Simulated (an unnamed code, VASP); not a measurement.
# One calculation of ReP, two programs

```
CELL_PARAMETERS angstrom
3.74867 0.00000 0.00000
-1.87433 3.24644 0.00000
0.00000 0.00000 5.08019
ATOMIC_POSITIONS crystal
Re 0.00000 0.00000 0.00000
Re 0.00000 0.00000 0.50000
P 0.33333 0.66667 0.25000
P 0.66667 0.33333 0.75000
```

Alike in both runs: task single point; functional LDA; k mesh 10 × 10 × 8; occupations gaussian, width 0.05 eV; no spin polarisation.

|  | VASP | unnamed code |
| --- | --- | --- |
| version | VASP 6.6.1 | unnamed code |
| potentials or method | VASP PAW LDA potentials, release 64 (Re, P) | scalar-relativistic, plane waves, PAW |
| plane-wave cutoff (eV) | 520 | 420 |
| valence electrons in the cell | 24 | 40 |

The unnamed code gave:

* gap on the k mesh at the Fermi level (eV): none
* pressure (GPa): -9.8
* traceless stress, the component that is largest in VASP (GPa): -1.92

Problem. Which values does VASP return?

Solution. gap on the k mesh at the Fermi level (eV): none; pressure (GPa): -8.6; traceless stress, the component that is largest in VASP (GPa): -1.99.

LDA's correlation is that of Perdew and Zunger in VASP and of Perdew and Wang (1992) in the unnamed code. A gap of «none» marks a metal or a gap that the smearing closes. VASP's potentials hold 24 valence electrons a cell and the unnamed code's 40, so a difference there can come from the potentials and not from the codes.

Spin-orbit coupling is off throughout.

How long it took:

- unnamed code: 2.6 s of wall time on 2 threads of an Arm Neoverse V2, started by `dft run input.yaml --threads 2 --pin off --max-ram 2662MiB --backend cpu --events-out ev --progress --plain --runs-dir out`.

Each run was timed once on a shared host, so it is rough. A time includes anything else that the run computed. The unnamed code was a development build.
